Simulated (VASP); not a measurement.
# Co (Fm-3m) in VASP: a series of runs, part 2 of 2

VASP 6.6.1. Earlier steps stand in the parts before.

## 4. Single point, r2SCAN

This run uses another cell than the first one, of 9.95 Å³/atom.

POSCAR

```
Co
1.0
    0.0000000000      1.7074058208      1.7074058208
    1.7074058208      0.0000000000      1.7074058208
    1.7074058208      1.7074058208      0.0000000000
Co
1
Direct
    0.0000000000      0.0000000000      0.0000000000
```

INCAR.step1

```
SYSTEM = Co
PREC = Accurate ; ENCUT = 520
ISMEAR = -1 ; SIGMA = 0.1
LREAL = .False. ; LASPH = .True.
NELM = 100 ; NBANDS = 10
GGA = PE ; ALGO = Normal
EDIFF = 1E-4 ; LWAVE = .True.
LCHARG = .False.
```

INCAR.step2

```
SYSTEM = Co
PREC = Accurate ; ENCUT = 520
EDIFF = 1E-7 ; ISMEAR = -1
SIGMA = 0.1 ; LREAL = .False.
LASPH = .True. ; NELM = 100
ALGO = Normal ; ISIF = 2
LWAVE = .False. ; LCHARG = .False.
METAGGA = R2SCAN ; LMIXTAU = .True.
NBANDS = 10 ; ISTART = 1
```

KPOINTS

```
regular mesh
0
Gamma
  26 26 26
  0 0 0
```

Potentials or basis: VASP PAW PBE potentials, release 64 (Co).

On the command line:

```console
$ cat potpaw_PBE.64/Co/POTCAR > POTCAR
$ cp INCAR.step1 INCAR
$ mpirun -np 1 vasp_std > vasp.out
$ cp INCAR.step2 INCAR
$ mpirun -np 1 vasp_std > vasp.out
```

OUTCAR:

```text
SYSTEM = Co
   PREC = Accurate
   ENCUT = 520
   EDIFF = 1E-7
   ISMEAR = -1
   LREAL = .False.
   LASPH = .True.
   NELM = 100
   ISIF = 2
   METAGGA = R2SCAN
   ISTART = 1

 ion  position               nearest neighbor table
   1  0.000  0.000  0.000-

  LATTYP: Found a face centered cubic cell.
 ALAT       =     3.4148116416

  Lattice vectors:

 A1 = (   0.0000000000,   1.7074058208,   1.7074058208)
 A2 = (   1.7074058208,   0.0000000000,   1.7074058208)
 A3 = (   1.7074058208,   1.7074058208,   0.0000000000)

Analysis of symmetry for initial positions (statically):
=====================================================================
 Subroutine PRICEL returns:
 Original cell was already a primitive cell.

 Routine SETGRP: Setting up the symmetry group for a
 face centered cubic supercell.

 Subroutine GETGRP returns: Found 48 space group operations
 (whereof 48 operations were pure point group operations)
 out of a pool of 48 trial point group operations.

The static configuration has the point symmetry O_h .

Analysis of symmetry for dynamics (positions and initial velocities):
=====================================================================
 Subroutine PRICEL returns:
 Original cell was already a primitive cell.

 Routine SETGRP: Setting up the symmetry group for a
 face centered cubic supercell.

 Subroutine GETGRP returns: Found 48 space group operations
 (whereof 48 operations were pure point group operations)
 out of a pool of 48 trial point group operations.

The dynamic configuration has the point symmetry O_h .

 Subroutine INISYM returns: Found 48 space group operations
 (whereof 48 operations are pure point group operations),
 and found     1 'primitive' translations

----------------------------------------------------------------------------------------

                                     Primitive cell
[... 112 lines left out ...]
  Thomas-Fermi vector in A             =   2.682821
   LORBIT       =      0    0 simple, 1 ext, 2 COOP (PROOUT), +10 PAW based schemes
   METAGGA = R2SCAN    functional components
   LHFCALC =     F    Hartree Fock is set to
   AEXX    =    0.0000 exact exchange contribution
   IVDW    =     0    specifies the selected vdW correction
   LEPSILON=     F    determine dielectric tensor
   LRPA    =     F    only Hartree local field effects (RPA)
 non-spin polarized calculation
  energy-cutoff  :      520.00
  volume of cell :        9.95
 maximum number of plane-waves:       283
 NGX is ok and might be reduce to    18
   NGX =  9   NGY =  9   NGZ =  9

 number of electron       9.0000005 magnetization

 Free energy of the ion-electron system (eV)
  ---------------------------------------------------
  ext. energy  EPLUGINS =         0.00000000
  ---------------------------------------------------
  free energy    TOTEN  =       -12.77232183 eV

  energy without entropy =      -12.70583469  energy(sigma->0) =      -12.73907826

 E-fermi :  11.2296     XC(G=0): -15.2084

 val. band max:       11.2283186267   @ k =  -0.3077   0.0385   0.0000
 cond. band min:      11.2306979544   @ k =   0.3846   0.2692   0.0385
 fundamental gap:      0.0023793277
 Fermi energy:        11.2295778658

 k-point     1 :       0.0000    0.0000    0.0000
  band No.  band energies     occupation
      1       1.4823      2.00000
      2       9.2133      2.00000
      3       9.2133      2.00000
      4       9.2133      2.00000
      5      10.5538      1.99768
      6      10.5538      1.99768
      7      36.0978      0.00000
      8      41.7589      0.00000
      9      41.7589      0.00000
     10      41.7590      0.00000
[... 287 lines left out ...]
 k-point    24 :       0.3846    0.0385    0.0000
  band No.  band energies     occupation
      1       5.6715      2.00000
      2       9.1505      2.00000
      3       9.2425      2.00000
      4       9.3583      2.00000
      5      11.3374      0.50782
      6      11.3796      0.36471
      7      22.2532      0.00000
      8      35.0259      0.00000
      9      38.1674      0.00000
     10      40.3194      0.00000

 [... further k-points ...]

------------------------ aborting loop because EDIFF is reached ----------------------------------------

  FORCE on cell =-STRESS in cart. coord.  units (eV):
  Direction    XX          YY          ZZ          XY          YZ          ZX
  --------------------------------------------------------------------------------------
  -------------------------------------------------------------------------------------
  Total        0.0106680      0.0106680      0.0106680      0.0000000      0.0000000      0.0000000
  in kB        1.7169284      1.7169284      1.7169284      0.0000000      0.0000000      0.0000000
  external PRESSURE =       1.7169284 kB  Pullay stress =       0.0000000 kB

 VOLUME and BASIS-vectors are now :
 -----------------------------------------------------------------------------
  energy-cutoff  :      520.00
  volume of cell :        9.95
      direct lattice vectors                 reciprocal lattice vectors
     0.000000000  1.707405821  1.707405821    -0.292841921  0.292841921  0.292841921
     1.707405821  0.000000000  1.707405821     0.292841921 -0.292841921  0.292841921
     1.707405821  1.707405821  0.000000000     0.292841921  0.292841921 -0.292841921

 POSITION                                       TOTAL-FORCE (eV/Angst)
 -----------------------------------------------------------------------------------
      0.00000      0.00000      0.00000        -0.000000      0.000000     -0.000000
 -----------------------------------------------------------------------------------
    total drift:                                0.000000     -0.000000      0.000000

  FREE ENERGIE OF THE ION-ELECTRON SYSTEM (eV)
  ---------------------------------------------------
  free  energy   TOTEN  =       -12.7723218307 eV

  energy  without entropy=      -12.7058346871  energy(sigma->0) =      -12.73907826
```

OUTCAR.step1:

```text
SYSTEM = Co
   PREC = Accurate
   ENCUT = 520
   ISMEAR = -1
   LREAL = .False.
   LASPH = .True.
[... 529 lines left out ...]
 -----------------------------------------------------------------------------------
      0.00000      0.00000      0.00000         0.000000      0.000000      0.000000
 -----------------------------------------------------------------------------------
    total drift:                                0.000000     -0.000000      0.000000

  FREE ENERGIE OF THE ION-ELECTRON SYSTEM (eV)
  ---------------------------------------------------
  free  energy   TOTEN  =        -6.8680354742 eV

  energy  without entropy=       -6.7960625310  energy(sigma->0) =       -6.83204900
```

It took 7.4 min on 1 thread of AMD EPYC 7R13, shared host; peak memory 0.14 GiB.

What came out:

- Free energy: -12.7723 eV
- Pressure: 0.2 GPa
- Band gap on the k mesh: zero (an odd number of electrons rules out a gap without spin polarisation)

Caveat: the PAW data sets were made with another functional, which shifts forces and pressure a little; the run has no spin polarisation. Spin polarisation is off, so any magnetic state and its effect on volume and gap are missing.

## 5. Overview

```csv
spin,cell,k mesh,smearing,gap on the mesh (eV),pressure (GPa)
off,"a = 2.477 Å, angles 60.0°, 1 atom",18 × 18 × 18,fermi-dirac 0.1 eV,none,-17.8
"collinear, ferromagnetic start","a = 2.485 Å, angles 60.0°, 1 atom",15 × 15 × 15,fermi-dirac 0.05 eV,none,-0.1
off,"a = 2.415 Å, angles 60.0°, 1 atom",26 × 26 × 26,fermi-dirac 0.1 eV,none,0.2
```

Alike in all rows: task single point; level r2SCAN; potentials or basis VASP PAW PBE potentials, release 64 (Co); cutoff (eV) 520.

Caveats: the PAW data sets were made with another functional, which shifts forces and pressure a little; the cell stands under tension (at least some runs).

Absolute energies hang on the potentials; compare differences alone.
